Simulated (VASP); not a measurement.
Set up this calculation in VASP 6.6.1, as the native input.

| Item | Value |
| --- | --- |
| Task | single point |
| Functional | r2SCAN |
| Potentials or basis | VASP PAW PBE potentials, release 64 (Ge_d, Si, N) |
| Cutoff | 520 eV |
| k mesh | 4 × 8 × 4 |
| Occupations | fermi-dirac, width 0.02 eV |
| Spin | no spin polarisation |
| Dipole correction | no |
| Further INCAR settings | ALGO = Normal; EDIFF = 1e-07; NBANDS = 70 |

The system is SiGe5N8.

```
Ge Si N
1.0
     7.97303    0.00000   -0.01070
     0.00000    3.04981    0.00000
    -3.99577    0.00000    6.90761
Ge Si N
5 1 8
Direct
  0.59714 0.50000 0.83335
  0.76486 0.00000 0.59154
  0.22750 0.50000 0.40232
  0.17230 0.50000 0.76585
  0.40944 0.00000 0.17244
  0.82628 0.00000 0.23450
  0.33416 0.50000 0.66662
  0.67325 0.00000 0.33022
  0.69452 0.50000 0.66708
  0.67972 0.00000 0.98278
  0.02857 0.00000 0.69998
  0.95911 0.50000 0.29896
  0.29775 0.00000 0.32599
  0.33539 0.50000 0.02836
```

These files were run (other wordings do the same):

POSCAR

```
SiGe5N8
1.0
    7.9730271815      0.0000000000     -0.0106953082
    0.0000000000      3.0498079669      0.0000000000
   -3.9957725483      0.0000000000      6.9076129373
Ge Si N
5 1 8
Direct
    0.5971429233      0.5000000000      0.8333530411
    0.7648632328      0.0000000000      0.5915414444
    0.2275010538      0.5000000000      0.4023187592
    0.1723020799      0.5000000000      0.7658545193
    0.4094395819      0.0000000000      0.1724383851
    0.8262824943      0.0000000000      0.2344957567
    0.3341582741      0.5000000000      0.6666158814
    0.6732471742      0.0000000000      0.3302171272
    0.6945222863      0.5000000000      0.6670849267
    0.6797157191      0.0000000000      0.9827842401
    0.0285672449      0.0000000000      0.6999832651
    0.9591132405      0.5000000000      0.2989637047
    0.2977538235      0.0000000000      0.3259909818
    0.3353908715      0.5000000000      0.0283579671
```

INCAR.step1

```
SYSTEM = SiGe5N8
  PREC = Accurate
  ENCUT = 520
  ISMEAR = -1
  SIGMA = 0.02
  LREAL = .FALSE.
  LASPH = .TRUE.
  NELM = 60
  NBANDS = 70
  GGA = PE
  ALGO = Normal
  EDIFF = 1E-4
  LWAVE = .TRUE.
  LCHARG = .FALSE.
```

INCAR.step2

```
SYSTEM = SiGe5N8
  PREC = Accurate
  ENCUT = 520
  EDIFF = 1E-7
  ISMEAR = -1
  SIGMA = 0.02
  LREAL = .FALSE.
  LASPH = .TRUE.
  NELM = 60
  ALGO = Normal
  ISIF = 2
  LWAVE = .FALSE.
  LCHARG = .FALSE.
  METAGGA = R2SCAN
  LMIXTAU = .TRUE.
  NBANDS = 70
  ISTART = 1
```

KPOINTS

```
regular mesh
0
G
  4 8 4
  0 0 0
```

Potentials or basis: VASP PAW PBE potentials, release 64 (Ge_d, Si, N).

Command:

```bash
$ cat potpaw_PBE.64/Ge_d/POTCAR potpaw_PBE.64/Si/POTCAR potpaw_PBE.64/N/POTCAR > POTCAR
$ cp INCAR.step1 INCAR
$ mpirun -np 1 vasp_std > vasp.out
$ cp INCAR.step2 INCAR
$ mpirun -np 1 vasp_std > vasp.out
```

Results of the run:

```json
{
 "Pressure": "0.5 GPa",
 "Largest force": "0.064 eV/Å",
 "Band gap on the k mesh": "3.04 eV"
}
```

Caveat: the PAW data sets were made with another functional, which shifts forces and pressure a little.

It took 82 min on 1 thread of Oxide Virtual Turin-like Processor (shared host), peak memory 0.57 GiB.
